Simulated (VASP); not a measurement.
# ZrO2 (Fm-3m) in VASP: a series of runs

ZrO2 is run at these levels: PBE; tasks: single point.

Program: VASP 6.6.1. These are calculated values, not measurements. Logs are shortened: lines on timing, memory, paths and dates and some standing lists are left out, and cuts for length are marked.

## 1. The cell of the first run

It takes space group Fm-3m (No. 225, cubic). The conventional cell has a = 5.166 Å, b = 5.166 Å, c = 5.166 Å, α = 90.00°, β = 90.00°, γ = 90.00°. Zr (site symmetry m-3m) has 8 O at 2.24 Å within 3.0 Å. O (site symmetry -43m) has 4 Zr at 2.24 Å and 6 O at 2.58 Å within 3.0 Å.

## 2. Single point, PBE (11.49 Å³/atom)

Contents of INCAR:

```
PREC = Accurate ; ENCUT = 600
EDIFF = 1E-6 ; ISMEAR = 0
SIGMA = 0.01 ; LREAL = F
LASPH = T ; NELM = 120
ALGO = Normal ; ISIF = 2
LWAVE = F ; LCHARG = T
GGA = PE ; LELF = T
LVHAR = T ; NBANDS = 19
GGA_COMPAT = F
```

Contents of KPOINTS:

```
Automatic mesh
0
Gamma
  8 8 8
```

Contents of POSCAR:

```
ZrO2
1.0
    0.0000000000      2.5832255553      2.5832255553
    2.5832255553      0.0000000000      2.5832255553
    2.5832255553      2.5832255553      0.0000000000
Zr O
1 2
Direct
    0.0000000000      0.0000000000      0.0000000000
    0.2500000000      0.2500000000      0.2500000000
    0.7500000000      0.7500000000      0.7500000000
```

Potentials or basis: VASP PAW PBE potentials, release 64 (Zr_sv, O).

On the command line:

```sh
$ cat potpaw_PBE.64/Zr_sv/POTCAR potpaw_PBE.64/O/POTCAR > POTCAR
$ mpirun -np 1 vasp_std > vasp.out
```

OUTCAR:

```text
PREC = Accurate
   ENCUT = 600
   EDIFF = 1E-6
   ISMEAR = 0
   LREAL = F
   LASPH = T
   NELM = 120
   ISIF = 2
   GGA = PE

 ion  position               nearest neighbor table
   1  0.000  0.000  0.000-   3 2.24   3 2.24   3 2.24   2 2.24   2 2.24   2 2.24   3 2.24   2 2.24

   2  0.250  0.250  0.250-   1 2.24   1 2.24   1 2.24   1 2.24
   3  0.750  0.750  0.750-   1 2.24   1 2.24   1 2.24   1 2.24

  LATTYP: Found a face centered cubic cell.
 ALAT       =     5.1664511106

  Lattice vectors:

 A1 = (   0.0000000000,   2.5832255553,   2.5832255553)
 A2 = (   2.5832255553,   0.0000000000,   2.5832255553)
 A3 = (   2.5832255553,   2.5832255553,   0.0000000000)

Analysis of symmetry for initial positions (statically):
=====================================================================
 Subroutine PRICEL returns:
 Original cell was already a primitive cell.

 Routine SETGRP: Setting up the symmetry group for a
 face centered cubic supercell.

 Subroutine GETGRP returns: Found 48 space group operations
 (whereof 48 operations were pure point group operations)
 out of a pool of 48 trial point group operations.

The static configuration has the point symmetry O_h .

Analysis of symmetry for dynamics (positions and initial velocities):
=====================================================================
 Subroutine PRICEL returns:
 Original cell was already a primitive cell.

 Routine SETGRP: Setting up the symmetry group for a
 face centered cubic supercell.

 Subroutine GETGRP returns: Found 48 space group operations
 (whereof 48 operations were pure point group operations)
 out of a pool of 48 trial point group operations.

The dynamic configuration has the point symmetry O_h .

 Subroutine INISYM returns: Found 48 space group operations
 (whereof 48 operations are pure point group operations),
 and found     1 'primitive' translations

----------------------------------------------------------------------------------------

                                     Primitive cell

  volume of cell :      34.4760

  direct lattice vectors                    reciprocal lattice vectors
     0.000000000  2.583225555  2.583225555    -0.193556462  0.193556462  0.193556462
     2.583225555  0.000000000  2.583225555     0.193556462 -0.193556462  0.193556462
     2.583225555  2.583225555  0.000000000     0.193556462  0.193556462 -0.193556462

  length of vectors
     3.653232615  3.653232615  3.653232615     0.335249627  0.335249627  0.335249627

  position of ions in fractional coordinates (direct lattice)
     0.000000000  0.000000000  0.000000000
     0.250000000  0.250000000  0.250000000
     0.750000000  0.750000000  0.750000000

  ion indices of the primitive-cell ions
   primitive index   ion index
                 1           1
                 2           2
                 3           3

----------------------------------------------------------------------------------------

 KPOINTS: Automatic mesh

Automatic generation of k-mesh.
 Grid dimensions read from file:
 generate k-points for:    8    8    8

 Generating k-lattice:

  Cartesian coordinates                     Fractional coordinates (reciprocal lattice)
    -0.024194558  0.024194558  0.024194558     0.125000000  0.000000000  0.000000000
     0.024194558 -0.024194558  0.024194558     0.000000000  0.125000000  0.000000000
     0.024194558  0.024194558 -0.024194558     0.000000000  0.000000000  0.125000000

  Length of vectors
     0.041906203  0.041906203  0.041906203

  Shift w.r.t. Gamma in fractional coordinates (k-lattice)
     0.000000000  0.000000000  0.000000000

 Subroutine IBZKPT returns following result:
 ===========================================

 Found     29 irreducible k-points:

 Following reciprocal coordinates:
            Coordinates               Weight
  0.000000  0.000000  0.000000      1.000000
  0.125000  0.000000  0.000000      8.000000
  0.250000  0.000000  0.000000      8.000000
  0.375000  0.000000  0.000000      8.000000
  0.500000  0.000000  0.000000      4.000000
  0.125000  0.125000  0.000000      6.000000
[... 16 lines left out ...]
  0.500000  0.250000  0.125000     48.000000
 -0.375000  0.250000  0.125000     24.000000
 [... further k-points ...]
   k-points           NKPTS =     29   k-points in BZ     NKDIM =     29   number of bands    NBANDS=     19
   number of dos      NEDOS =    301   number of ions     NIONS =      3
   total plane-waves  NPLWV =  27000
   dimension x,y,z NGX =    30 NGY =   30 NGZ =   30
   dimension x,y,z NGXF=    60 NGYF=   60 NGZF=   60
   ions per type =               1   2
   NGX,Y,Z   is equivalent  to a cutoff of  13.65, 13.65, 13.65 a.u.
   NGXF,Y,Z  is equivalent  to a cutoff of  27.30, 27.30, 27.30 a.u.
 SYSTEM =  unknown system
   PREC   = accura    normal or accurate (medium, high low for compatibility)
   ISTART =      0    job   : 0-new  1-cont  2-samecut
   ICHARG =      2    charge: 1-file 2-atom 10-const
   ISPIN  =      1    spin polarized calculation?
   LNONCOLLINEAR =      F non collinear calculations
   LSORBIT =      F    spin-orbit coupling
   LASPH  =      T    aspherical Exc in radial PAW
   ENCUT  =  600.0 eV  44.10 Ry    6.64 a.u.   7.30  7.30  7.30*2*pi/ulx,y,z
   NELM   =    120;   NELMIN=  2; NELMDL= -5     # of ELM steps
   EDIFF  = 0.1E-05   stopping-criterion for ELM
   LREAL  =      F    real-space projection
   EDIFFG = 0.1E-04   stopping-criterion for IOM
   NSW    =      0    number of steps for IOM
   IBRION =     -1    ionic relax: 0-MD 1-quasi-New 2-CG
   NFREE  =      0    steps in history (QN), initial steepest desc. (CG)
   ISIF   =      2    stress and relaxation
   ISYM   =      2    0-nonsym 1-usesym 2-fastsym
   POTIM  = 0.5000    time-step for ionic-motion
   TEBEG  =    0.0;   TEEND  =   0.0 temperature during run
   PSTRESS=    0.0 pullay stress
   NELECT =      24.0000    total number of electrons
   NUPDOWN=      -1.0000    fix difference up-down
   EMIN   =  10.00;   EMAX   =-10.00  energy-range for DOS
   EFERMI =   0.00;   METHOD = LEGACY
   ISMEAR =     0;   SIGMA  =   0.01  broadening in eV -4-tet -1-fermi 0-gaus
   EFERMI_NEDOS =   21; number of points for ismear=-14 and -15
   IALGO  =     38    algorithm
   IMIX   =      4    mixing-type and parameters
     AMIX     =   0.40;   BMIX     =  1.00
     AMIX_MAG =   1.60;   BMIX_MAG =  1.00
  volume/ion in A,a.u.               =      11.49        77.55
  Fermi-wavevector in a.u.,A,eV,Ry     =   1.450907  2.741817 28.642049  2.105131
  Thomas-Fermi vector in A             =   2.568465
   LORBIT       =      0    0 simple, 1 ext, 2 COOP (PROOUT), +10 PAW based schemes
   GGA     = PE    functional components
   LHFCALC =     F    Hartree Fock is set to
   AEXX    =    0.0000 exact exchange contribution
   IVDW    =     0    specifies the selected vdW correction
   LEPSILON=     F    determine dielectric tensor
   LRPA    =     F    only Hartree local field effects (RPA)
 non-spin polarized calculation
 Gauss-broadening in eV      SIGMA  =   0.01
  energy-cutoff  :      600.00
  volume of cell :       34.48
 maximum number of plane-waves:      1174
 NGX is ok and might be reduce to    30
   NGX = 15   NGY = 15   NGZ = 15

 number of electron      23.9999996 magnetization

 Free energy of the ion-electron system (eV)
  ---------------------------------------------------
  ext. energy  EPLUGINS =         0.00000000
  ---------------------------------------------------
  free energy    TOTEN  =       -28.55564199 eV

  energy without entropy =      -28.55564199  energy(sigma->0) =      -28.55564199

 E-fermi :   6.9084     XC(G=0): -11.5438

 val. band max:        6.7243628233   @ k =   0.5000   0.5000   0.0000
 cond. band min:       9.9532103133   @ k =   0.0000   0.0000   0.0000
 fundamental gap:      3.2288474900
 Fermi energy:         6.9084282538

 k-point     1 :       0.0000    0.0000    0.0000
  band No.  band energies     occupation
      1     -41.5767      2.00000
      2     -19.3901      2.00000
      3     -19.3901      2.00000
      4     -19.3901      2.00000
      5     -11.2584      2.00000
      6      -8.8653      2.00000
[... 11 lines left out ...]
     18      15.5608      0.00000
     19      20.7532      0.00000

 k-point     2 :       0.1250    0.0000    0.0000
  band No.  band energies     occupation
      1     -41.5713      2.00000
      2     -19.4789      2.00000
      3     -19.3986      2.00000
      4     -19.3986      2.00000
      5     -11.0681      2.00000
      6      -9.0055      2.00000
[... 11 lines left out ...]
     18      15.3542      0.00000
     19      20.3734      0.00000

 k-point     3 :       0.2500    0.0000    0.0000
  band No.  band energies     occupation
      1     -41.5584      2.00000
      2     -19.6819      2.00000
      3     -19.4190      2.00000
      4     -19.4190      2.00000
      5     -10.6457      2.00000
      6      -9.2714      2.00000
[... 11 lines left out ...]
     18      15.3998      0.00000
     19      19.6289      0.00000

 k-point     4 :       0.3750    0.0000    0.0000
  band No.  band energies     occupation
      1     -41.5454      2.00000
      2     -19.8709      2.00000
      3     -19.4393      2.00000
      4     -19.4393      2.00000
      5     -10.3671      2.00000
      6      -9.3468      2.00000
[... 11 lines left out ...]
     18      15.8644      0.00000
     19      19.5883      0.00000

 k-point     5 :       0.5000    0.0000    0.0000
  band No.  band energies     occupation
      1     -41.5400      2.00000
      2     -19.9456      2.00000
      3     -19.4477      2.00000
      4     -19.4477      2.00000
      5     -10.3342      2.00000
      6      -9.2817      2.00000
[... 11 lines left out ...]
     18      15.6224      0.00000
     19      20.0539      0.00000
[... 334 lines left out ...]
      2     -19.9899      2.00000
      3     -19.5332      2.00000
      4     -19.5332      2.00000
      5      -9.9663      2.00000
      6      -9.3847      2.00000
[... 11 lines left out ...]
     18      19.6442      0.00000
     19      20.0066      0.00000

 k-point    22 :       0.3750    0.2500    0.1250
  band No.  band energies     occupation
      1     -41.5487      2.00000
      2     -19.7455      2.00000
      3     -19.5084      2.00000
      4     -19.4457      2.00000
      5     -10.2694      2.00000
      6      -9.4963      2.00000
[... 11 lines left out ...]
     18      16.0980      0.00000
     19      20.3297      0.00000

 k-point    23 :       0.5000    0.2500    0.1250
  band No.  band energies     occupation
      1     -41.5383      2.00000
      2     -19.8354      2.00000
      3     -19.5820      2.00000
      4     -19.4688      2.00000
      5     -10.0086      2.00000
      6      -9.5598      2.00000
[... 11 lines left out ...]
     18      16.9789      0.00000
     19      20.4215      0.00000

 k-point    24 :      -0.3750    0.2500    0.1250
  band No.  band energies     occupation
      1     -41.5339      2.00000
      2     -19.8694      2.00000
      3     -19.6126      2.00000
      4     -19.4802      2.00000
      5      -9.9998      2.00000
      6      -9.4762      2.00000
[... 11 lines left out ...]
     18      17.1457      0.00000
     19      20.6214      0.00000

 [... further k-points ...]
[... 5 lines left out ...]
  --------------------------------------------------------------------------------------
  -------------------------------------------------------------------------------------
  Total       -1.3993861     -1.3993861     -1.3993861     -0.0000000      0.0000000      0.0000000
  in kB      -65.0326066    -65.0326066    -65.0326066     -0.0000000      0.0000000      0.0000000
  external PRESSURE =     -65.0326066 kB  Pullay stress =       0.0000000 kB

 VOLUME and BASIS-vectors are now :
 -----------------------------------------------------------------------------
  energy-cutoff  :      600.00
  volume of cell :       34.48
      direct lattice vectors                 reciprocal lattice vectors
     0.000000000  2.583225555  2.583225555    -0.193556462  0.193556462  0.193556462
     2.583225555  0.000000000  2.583225555     0.193556462 -0.193556462  0.193556462
     2.583225555  2.583225555  0.000000000     0.193556462  0.193556462 -0.193556462

 POSITION                                       TOTAL-FORCE (eV/Angst)
 -----------------------------------------------------------------------------------
      0.00000      0.00000      0.00000        -0.000000      0.000000      0.000000
      1.29161      1.29161      1.29161         0.000000      0.000000      0.000000
      3.87484      3.87484      3.87484        -0.000000     -0.000000     -0.000000
 -----------------------------------------------------------------------------------
    total drift:                                0.000000     -0.000000      0.000000

  FREE ENERGIE OF THE ION-ELECTRON SYSTEM (eV)
  ---------------------------------------------------
  free  energy   TOTEN  =       -28.5556419895 eV

  energy  without entropy=      -28.5556419895  energy(sigma->0) =      -28.55564199
```

Run time: 14 s. Hardware: 1 thread of Intel Xeon 6975P-C (Granite Rapids), shared host; peak memory 0.18 GiB.

Results:

```yaml
Free_energy: -28.5556 eV
Pressure: -6.5 GPa
Band_gap_on_the_k_mesh: 3.23 eV (least direct gap 3.64 eV)
```

Caveat: the cell stands under tension.

## 3. Single point, PBE (11.83 Å³/atom)

This run uses another cell than the first one, of 11.83 Å³/atom.

Contents of INCAR:

```
SYSTEM = ZrO2
  PREC = Accurate
  ENCUT = 600
  EDIFF = 1E-6
  ISMEAR = 0
  SIGMA = 0.01
  LREAL = .False.
  LASPH = .True.
  NELM = 120
  ALGO = Normal
  ISIF = 2
  LWAVE = .False.
  LCHARG = .False.
  GGA = PE
  NBANDS = 19
  GGA_COMPAT = .False.
```

Contents of KPOINTS:

```
regular mesh
0
Gamma
  8 8 8
  0 0 0
```

Contents of POSCAR:

```
ZrO2
1.0
    0.0000000000      2.6080657864      2.6080657864
    2.6080657864      0.0000000000      2.6080657864
    2.6080657864      2.6080657864      0.0000000000
Zr O
1 2
Direct
    0.0000000000      0.0000000000      0.0000000000
    0.2500000000      0.2500000000      0.2500000000
    0.7500000000      0.7500000000      0.7500000000
```

Potentials or basis: VASP PAW PBE potentials, release 64 (Zr_sv, O).

On the command line:

```sh
$ cat potpaw_PBE.64/Zr_sv/POTCAR potpaw_PBE.64/O/POTCAR > POTCAR
$ mpirun -np 1 vasp_std > vasp.out
```

It took 15 s on 1 thread of Intel Xeon 6975P-C (Granite Rapids), shared host; peak memory 0.17 GiB.

Results (log left out):

| Quantity | Value |
| --- | --- |
| Free energy | -28.4995 eV |
| Pressure | -12.1 GPa |
| Band gap on the k mesh | 3.15 eV (least direct gap 3.54 eV) |

Levels at points of the mesh, in eV from the valence-band top:
| k point | band 10 | band 11 | band 12 | band 13 | band 14 | band 15 |
| --- | --- | --- | --- | --- | --- | --- |
| (0.00, 0.00, 0.00) | -0.51 | -0.51 | -0.51 | 3.15 | 3.15 | 6.04 |
| (0.50, 0.00, 0.00) | -2.39 | -1.58 | -1.58 | 3.70 | 3.70 | 5.44 |
| (0.50, 0.50, 0.00) | -1.41 | -1.41 | 0.00 | 3.54 | 4.35 | 5.20 |

Caveat: the cell stands under tension. A k mesh can miss the band edges.
